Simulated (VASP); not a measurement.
# HfB (Fm-3m) in VASP: a series of runs, part 2 of 2

VASP 6.6.1. Earlier steps stand in the parts before.

## (3) Single point, PBE

INCAR reads:

```
SYSTEM = HfB
  PREC = Accurate
  ENCUT = 500
  EDIFF = 1E-6
  ISMEAR = -1
  SIGMA = 0.1
  LREAL = .FALSE.
  LASPH = .TRUE.
  NELM = 120
  ALGO = Normal
  ISIF = 2
  LWAVE = .FALSE.
  LCHARG = .TRUE.
  GGA = PE
  LELF = .TRUE.
  LVHAR = .TRUE.
  NBANDS = 14
  GGA_COMPAT = .FALSE.
```

KPOINTS reads:

```
regular mesh
0
G
  9 9 9
  0 0 0
```

POSCAR reads:

```
HfB
1.0
    0.0000000000      2.4168589667      2.4168589667
    2.4168589667      0.0000000000      2.4168589667
    2.4168589667      2.4168589667      0.0000000000
Hf B
1 1
Direct
    0.0000000000      0.0000000000      0.0000000000
    0.5000000000      0.5000000000      0.5000000000
```

Potentials or basis: VASP PAW PBE potentials, release 64 (Hf_pv, B).

Launch:

```
$ cat potpaw_PBE.64/Hf_pv/POTCAR potpaw_PBE.64/B/POTCAR > POTCAR
$ mpirun -np 1 vasp_std > vasp.out
```

OUTCAR:

```text
SYSTEM = HfB
   PREC = Accurate
   ENCUT = 500
   EDIFF = 1E-6
   ISMEAR = -1
   LREAL = .FALSE.
   LASPH = .TRUE.
   NELM = 120
   ISIF = 2
   GGA = PE

 ion  position               nearest neighbor table
   1  0.000  0.000  0.000-   2 2.42   2 2.42   2 2.42   2 2.42   2 2.42   2 2.42
   2  0.500  0.500  0.500-   1 2.42   1 2.42   1 2.42   1 2.42   1 2.42   1 2.42

  LATTYP: Found a face centered cubic cell.
 ALAT       =     4.8337179334

  Lattice vectors:

 A1 = (   0.0000000000,   2.4168589667,   2.4168589667)
 A2 = (   2.4168589667,   0.0000000000,   2.4168589667)
 A3 = (   2.4168589667,   2.4168589667,   0.0000000000)

Analysis of symmetry for initial positions (statically):
=====================================================================
 Subroutine PRICEL returns:
 Original cell was already a primitive cell.

 Routine SETGRP: Setting up the symmetry group for a
 face centered cubic supercell.

 Subroutine GETGRP returns: Found 48 space group operations
 (whereof 48 operations were pure point group operations)
 out of a pool of 48 trial point group operations.

The static configuration has the point symmetry O_h .

Analysis of symmetry for dynamics (positions and initial velocities):
=====================================================================
 Subroutine PRICEL returns:
 Original cell was already a primitive cell.

 Routine SETGRP: Setting up the symmetry group for a
 face centered cubic supercell.

 Subroutine GETGRP returns: Found 48 space group operations
 (whereof 48 operations were pure point group operations)
 out of a pool of 48 trial point group operations.

The dynamic configuration has the point symmetry O_h .

 Subroutine INISYM returns: Found 48 space group operations
 (whereof 48 operations are pure point group operations),
 and found     1 'primitive' translations

----------------------------------------------------------------------------------------

                                     Primitive cell

  volume of cell :      28.2347

  direct lattice vectors                    reciprocal lattice vectors
     0.000000000  2.416858967  2.416858967    -0.206880090  0.206880090  0.206880090
     2.416858967  0.000000000  2.416858967     0.206880090 -0.206880090  0.206880090
     2.416858967  2.416858967  0.000000000     0.206880090  0.206880090 -0.206880090

  length of vectors
     3.417954729  3.417954729  3.417954729     0.358326827  0.358326827  0.358326827

  position of ions in fractional coordinates (direct lattice)
     0.000000000  0.000000000  0.000000000
     0.500000000  0.500000000  0.500000000

  ion indices of the primitive-cell ions
   primitive index   ion index
                 1           1
                 2           2

----------------------------------------------------------------------------------------

 KPOINTS: regular mesh

Automatic generation of k-mesh.
 Grid dimensions read from file:
 generate k-points for:    9    9    9

 Generating k-lattice:

  Cartesian coordinates                     Fractional coordinates (reciprocal lattice)
    -0.022986677  0.022986677  0.022986677     0.111111111  0.000000000  0.000000000
     0.022986677 -0.022986677  0.022986677     0.000000000  0.111111111  0.000000000
     0.022986677  0.022986677 -0.022986677     0.000000000  0.000000000  0.111111111

  Length of vectors
     0.039814092  0.039814092  0.039814092

  Shift w.r.t. Gamma in fractional coordinates (k-lattice)
     0.000000000  0.000000000  0.000000000

 Subroutine IBZKPT returns following result:
 ===========================================

 Found     35 irreducible k-points:

 Following reciprocal coordinates:
            Coordinates               Weight
  0.000000  0.000000  0.000000      1.000000
  0.111111  0.000000  0.000000      8.000000
  0.222222  0.000000  0.000000      8.000000
  0.333333  0.000000  0.000000      8.000000
  0.444444  0.000000  0.000000      8.000000
  0.111111  0.111111  0.000000      6.000000
[... 16 lines left out ...]
 -0.333333  0.333333  0.000000     12.000000
  0.444444  0.444444  0.000000      6.000000
 [... further k-points ...]
   k-points           NKPTS =     35   k-points in BZ     NKDIM =     35   number of bands    NBANDS=     14
   number of dos      NEDOS =    301   number of ions     NIONS =      2
   total plane-waves  NPLWV =  21952
   dimension x,y,z NGX =    28 NGY =   28 NGZ =   28
   dimension x,y,z NGXF=    56 NGYF=   56 NGZF=   56
   ions per type =               1   1
   NGX,Y,Z   is equivalent  to a cutoff of  13.62, 13.62, 13.62 a.u.
   NGXF,Y,Z  is equivalent  to a cutoff of  27.24, 27.24, 27.24 a.u.
 SYSTEM =  HfB
   PREC   = accura    normal or accurate (medium, high low for compatibility)
   ISTART =      0    job   : 0-new  1-cont  2-samecut
   ICHARG =      2    charge: 1-file 2-atom 10-const
   ISPIN  =      1    spin polarized calculation?
   LNONCOLLINEAR =      F non collinear calculations
   LSORBIT =      F    spin-orbit coupling
   LASPH  =      T    aspherical Exc in radial PAW
   ENCUT  =  500.0 eV  36.75 Ry    6.06 a.u.   6.23  6.23  6.23*2*pi/ulx,y,z
   NELM   =    120;   NELMIN=  2; NELMDL= -5     # of ELM steps
   EDIFF  = 0.1E-05   stopping-criterion for ELM
   LREAL  =      F    real-space projection
   EDIFFG = 0.1E-04   stopping-criterion for IOM
   NSW    =      0    number of steps for IOM
   IBRION =     -1    ionic relax: 0-MD 1-quasi-New 2-CG
   NFREE  =      0    steps in history (QN), initial steepest desc. (CG)
   ISIF   =      2    stress and relaxation
   ISYM   =      2    0-nonsym 1-usesym 2-fastsym
   POTIM  = 0.5000    time-step for ionic-motion
   TEBEG  =    0.0;   TEEND  =   0.0 temperature during run
   PSTRESS=    0.0 pullay stress
   NELECT =      13.0000    total number of electrons
   NUPDOWN=      -1.0000    fix difference up-down
   EMIN   =  10.00;   EMAX   =-10.00  energy-range for DOS
   EFERMI =   0.00;   METHOD = LEGACY
   ISMEAR =    -1;   SIGMA  =   0.10  broadening in eV -4-tet -1-fermi 0-gaus
   EFERMI_NEDOS =   21; number of points for ismear=-14 and -15
   IALGO  =     38    algorithm
   IMIX   =      4    mixing-type and parameters
     AMIX     =   0.40;   BMIX     =  1.00
     AMIX_MAG =   1.60;   BMIX_MAG =  1.00
  volume/ion in A,a.u.               =      14.12        95.27
  Fermi-wavevector in a.u.,A,eV,Ry     =   1.264138  2.388875 21.742736  1.598046
  Thomas-Fermi vector in A             =   2.397459
   LORBIT       =      0    0 simple, 1 ext, 2 COOP (PROOUT), +10 PAW based schemes
   GGA     = PE    functional components
   LHFCALC =     F    Hartree Fock is set to
   AEXX    =    0.0000 exact exchange contribution
   IVDW    =     0    specifies the selected vdW correction
   LEPSILON=     F    determine dielectric tensor
   LRPA    =     F    only Hartree local field effects (RPA)
 non-spin polarized calculation
  energy-cutoff  :      500.00
  volume of cell :       28.23
 maximum number of plane-waves:       745
 NGX is ok and might be reduce to    28
   NGX = 13   NGY = 13   NGZ = 13

 number of electron      13.0000001 magnetization

 Free energy of the ion-electron system (eV)
  ---------------------------------------------------
  ext. energy  EPLUGINS =         0.00000000
  ---------------------------------------------------
  free energy    TOTEN  =       -17.48200892 eV

  energy without entropy =      -17.44998166  energy(sigma->0) =      -17.46599529

 E-fermi :   4.3016     XC(G=0): -11.6693

 val. band max:        4.2856069763   @ k =   0.3333   0.1111   0.0000
 cond. band min:       4.3838339746   @ k =   0.4444   0.2222   0.0000
 fundamental gap:      0.0982269984
 Fermi energy:         4.3016307086

 k-point     1 :       0.0000    0.0000    0.0000
  band No.  band energies     occupation
      1     -24.7290      2.00000
      2     -24.7290      2.00000
      3     -24.7290      2.00000
      4      -4.8358      2.00000
      5       6.3380      0.00000
      6       6.3380      0.00000
      7       6.3380      0.00000
      8       7.8573      0.00000
      9       7.8573      0.00000
     10       7.8573      0.00000
     11       8.0023      0.00000
     12       8.0023      0.00000
     13      15.2926      0.00000
     14      15.4430      0.00000
[... 375 lines left out ...]
 k-point    24 :       0.4444    0.4444    0.0000
  band No.  band energies     occupation
      1     -25.1179      2.00000
      2     -24.8821      2.00000
      3     -24.8821      2.00000
      4      -2.0925      2.00000
      5       2.8444      2.00000
      6       3.5710      1.99866
      7       6.1594      0.00000
      8       6.1594      0.00000
      9       9.6181      0.00000
     10      11.1332      0.00000
     11      11.1332      0.00000
     12      12.4574      0.00000
     13      15.7475      0.00000
     14      18.6643      0.00000

 [... further k-points ...]
[... 5 lines left out ...]
  --------------------------------------------------------------------------------------
  -------------------------------------------------------------------------------------
  Total        0.0234245      0.0234245      0.0234245      0.0000000      0.0000000      0.0000000
  in kB        1.3292204      1.3292204      1.3292204      0.0000000      0.0000000      0.0000000
  external PRESSURE =       1.3292204 kB  Pullay stress =       0.0000000 kB

 VOLUME and BASIS-vectors are now :
 -----------------------------------------------------------------------------
  energy-cutoff  :      500.00
  volume of cell :       28.23
      direct lattice vectors                 reciprocal lattice vectors
     0.000000000  2.416858967  2.416858967    -0.206880090  0.206880090  0.206880090
     2.416858967  0.000000000  2.416858967     0.206880090 -0.206880090  0.206880090
     2.416858967  2.416858967  0.000000000     0.206880090  0.206880090 -0.206880090

 POSITION                                       TOTAL-FORCE (eV/Angst)
 -----------------------------------------------------------------------------------
      0.00000      0.00000      0.00000         0.000000      0.000000     -0.000000
      2.41686      2.41686      2.41686         0.000000      0.000000      0.000000
 -----------------------------------------------------------------------------------
    total drift:                               -0.000000      0.000000      0.000000

  FREE ENERGIE OF THE ION-ELECTRON SYSTEM (eV)
  ---------------------------------------------------
  free  energy   TOTEN  =       -17.4820089167 eV

  energy  without entropy=      -17.4499816648  energy(sigma->0) =      -17.46599529
```

It took 13 s on 1 thread of Intel Xeon Platinum 8488C (Sapphire Rapids), shared host; peak memory 0.15 GiB.

Results:

```
Free energy : -17.4820 eV
Pressure    : 0.1 GPa
```

Caveat: spin-orbit coupling is left out, which moves the levels of the heavy elements.

## (4) Single point, PBE

This run uses another cell than the first one, of 13.98 Å³/atom, 0.990 times its volume.

INCAR reads:

```
PREC = Accurate ; ENCUT = 500
EDIFF = 1E-6 ; ISMEAR = -1
SIGMA = 0.1 ; LREAL = False
LASPH = True ; NELM = 120
ALGO = Normal ; ISIF = 2
LWAVE = False ; LCHARG = True
GGA = PE ; LELF = True
LVHAR = True ; NBANDS = 14
GGA_COMPAT = False
```

KPOINTS reads:

```
regular mesh
0
Gamma
  9 9 9
```

POSCAR reads:

```
HfB
1.0
    0.0000000000      2.4087757660      2.4087757660
    2.4087757660      0.0000000000      2.4087757660
    2.4087757660      2.4087757660      0.0000000000
Hf B
1 1
Direct
    0.0000000000      0.0000000000      0.0000000000
    0.5000000000      0.5000000000      0.5000000000
```

Launch:

```
$ cat potpaw_PBE.64/Hf_pv/POTCAR potpaw_PBE.64/B/POTCAR > POTCAR
$ mpirun -np 1 vasp_std > vasp.out
```

Wall time 14 s (1 thread of Intel Xeon Platinum 8488C (Sapphire Rapids), shared host); peak memory 0.16 GiB.

The run converged. Its results:

- Free energy: -17.4801 eV
- Pressure: 1.9 GPa

Levels at points of the mesh, in eV from the Fermi level:
| k point | band 3 | band 4 | band 5 | band 6 | band 7 | band 8 | band 9 | band 10 | band 11 | band 12 |
| --- | --- | --- | --- | --- | --- | --- | --- | --- | --- | --- |
| (0.00, 0.00, 0.00) | -28.98 | -9.17 | 2.05 | 2.05 | 2.05 | 3.58 | 3.58 | 3.58 | 3.74 | 3.74 |

Caveat: spin-orbit coupling is left out, which moves the levels of the heavy elements.

## (5) Single point, PBE

This run uses another cell than the first one, of 14.26 Å³/atom, 1.010 times its volume.

INCAR reads:

```
PREC = Accurate ; ENCUT = 500
EDIFF = 1E-6 ; ISMEAR = -1
SIGMA = 0.1 ; LREAL = F
LASPH = T ; NELM = 120
ALGO = Normal ; ISIF = 2
LWAVE = F ; LCHARG = F
GGA = PE ; NBANDS = 14
GGA_COMPAT = F
```

KPOINTS is that of step 4.

POSCAR reads:

```
HfB
1.0
    0.0000000000      2.4248884575      2.4248884575
    2.4248884575      0.0000000000      2.4248884575
    2.4248884575      2.4248884575      0.0000000000
Hf B
1 1
Direct
    0.0000000000      0.0000000000      0.0000000000
    0.5000000000      0.5000000000      0.5000000000
```

Launch:

```
$ cat potpaw_PBE.64/Hf_pv/POTCAR potpaw_PBE.64/B/POTCAR > POTCAR
$ mpirun -np 1 vasp_std > vasp.out
```

Run time: 10 s. Hardware: 1 thread of Intel Xeon Platinum 8488C (Sapphire Rapids), shared host; peak memory 0.16 GiB.

The run converged. Its results:

* Free energy: -17.4808 eV
* Pressure: -1.6 GPa

Levels at points of the mesh, in eV from the Fermi level:
```tsv
k point	band 4	band 5	band 6	band 7	band 8	band 9	band 10	band 11
(0.00, 0.00, 0.00)	-9.10	2.02	2.02	2.02	3.53	3.53	3.53	3.66
```

Caveat: spin-orbit coupling is left out, which moves the levels of the heavy elements.

## (6) The runs side by side

```csv
cell,gap on the mesh (eV),pressure (GPa)
"a = 3.418 Å, angles 60.0°, 2 atoms",none,0.1
"a = 3.407 Å, angles 60.0°, 2 atoms",none,1.9
"a = 3.429 Å, angles 60.0°, 2 atoms",none,-1.6
```

Alike in all rows: task single point; level PBE; potentials or basis VASP PAW PBE potentials, release 64 (Hf_pv, B); no spin polarisation; k mesh 9 × 9 × 9; cutoff (eV) 500; smearing fermi-dirac 0.1 eV.

Caveats: spin-orbit coupling is left out, which moves the levels of the heavy elements.

Absolute energies hang on the potentials; compare differences alone.
